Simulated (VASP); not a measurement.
Here is a VASP 6.6.1 calculation.

INCAR

```
SYSTEM = Al2O3
  ALGO = Normal
  EDIFF = 1E-7
  EFERMI = MIDGAP
  ENCUT = 640
  GGA = PE
  GGA_COMPAT = .FALSE.
  ISIF = 2
  ISMEAR = 0
  ISYM = 0
  LASPH = .TRUE.
  LCHARG = .FALSE.
  LREAL = .FALSE.
  LWAVE = .FALSE.
  NELM = 120
  NSIM = 4
  PREC = Accurate
  SIGMA = 0.03
```

File KPOINTS:

```
k-points
0
Gamma
  1 1 1
```

The input POSCAR:

```
Al2O3
1.0
    6.0349650880      0.0000000000      0.0000000000
   -3.0174825440      5.2264330772      0.0000000000
    0.0000000000      0.0000000000     22.7239080066
Al O
24 36
Direct
    0.0057570000      0.0035020000      0.2393100000
   -0.0020120000      0.0015650000      0.5730490000
    0.0006620000     -0.0007630000      0.9088220000
    0.0005020000      0.5000010000      0.2410630000
   -0.0017780000      0.5019610000      0.5748680000
    0.0025720000      0.4963010000      0.9061300000
    0.4971500000      0.0034000000      0.2421890000
    0.4949390000      0.0003030000      0.5731510000
    0.4953570000     -0.0111440000      0.9069470000
    0.5013570000      0.5001170000      0.2418800000
    0.4983060000      0.4959370000      0.5735670000
    0.4990460000      0.5090800000      0.9087080000
   -0.0060920000     -0.0041260000      0.0900650000
    0.0033350000      0.0034780000      0.4270710000
    0.0092360000     -0.0055660000      0.7589030000
    0.0069130000      0.4981730000      0.0931730000
   -0.0013210000      0.4974910000      0.4265480000
    0.0051540000      0.5014260000      0.7590090000
    0.4941790000     -0.0068330000      0.0942230000
    0.5030160000      0.0003390000      0.4261130000
    0.4988950000      0.0032600000      0.7585190000
    0.4941220000      0.4929170000      0.0915890000
    0.4991480000      0.4987870000      0.4273670000
    0.5094100000      0.5021280000      0.7587530000
    0.0028230000      0.0063870000      0.1673880000
    0.0054290000     -0.0084450000      0.5000350000
    0.0015960000     -0.0020460000      0.8351460000
   -0.0002200000      0.4999540000      0.1644600000
   -0.0051900000      0.4962450000      0.4997800000
   -0.0000680000      0.4951550000      0.8325620000
    0.5019060000      0.0040700000      0.1686100000
    0.4999030000      0.0051850000      0.5008780000
    0.4955180000      0.0001490000      0.8336950000
    0.4965730000      0.4945640000      0.1685250000
    0.5076950000      0.4998220000      0.5012060000
    0.4995760000      0.5038510000      0.8341010000
    0.3375590000      0.1670070000      0.2670840000
    0.3402120000      0.1638860000      0.6010180000
    0.3231820000      0.1634970000      0.9326830000
    0.3464300000      0.6641450000      0.2665720000
    0.3444800000      0.6828550000      0.5991800000
    0.3323560000      0.6640340000      0.9332120000
    0.8294250000      0.1628230000      0.2678230000
    0.8356800000      0.1663790000      0.6023060000
    0.8402070000      0.1616250000      0.9329840000
    0.8411280000      0.6708000000      0.2691150000
    0.8315500000      0.6636760000      0.6003530000
    0.8266150000      0.6662610000      0.9333320000
    0.1602420000      0.3235920000      0.0660020000
    0.1658040000      0.3358240000      0.3996520000
    0.1679580000      0.3367090000      0.7328390000
    0.1771250000      0.8399890000      0.0657080000
    0.1719050000      0.8344110000      0.3985220000
    0.1646030000      0.8348510000      0.7332600000
    0.6662470000      0.3331580000      0.0681570000
    0.6660470000      0.3225780000      0.4022950000
    0.6643030000      0.3345010000      0.7343680000
    0.6633470000      0.8270980000      0.0652540000
    0.6639950000      0.8305250000      0.3992160000
    0.6676840000      0.8266520000      0.7332330000
```

Potentials or basis: VASP PAW PBE potentials, release 64 (Al, O).

Run with:

```console
$ cat potpaw_PBE.64/Al/POTCAR potpaw_PBE.64/O/POTCAR > POTCAR
$ mpirun -np 8 vasp_std > vasp.out
```

Problem. Predict the pressure.

Solution. 1.6 GPa.

Problem. What does it give for the band gap on the k mesh?

Solution. 1.83 eV.

Stress tensor (GPa, compression positive):
```
 4.40 -0.54 -0.64
-0.54  4.31  0.03
-0.64  0.03 -3.95
```

Caveat: the k points lie up to 1.20 Å⁻¹ apart; the cell differs from its parent crystal (atoms moved at random); an odd mesh through Γ misses points on the zone boundary, where band edges can lie; forces of over 1 eV/Å act on the atoms, so gaps and moduli don't describe the material at rest.

The PBE single point behind this (60 atoms in its input) took 2.3 min on 8 MPI ranks of Intel Xeon Platinum 8488C (Sapphire Rapids). The host was shared with other jobs, which can slow a run.
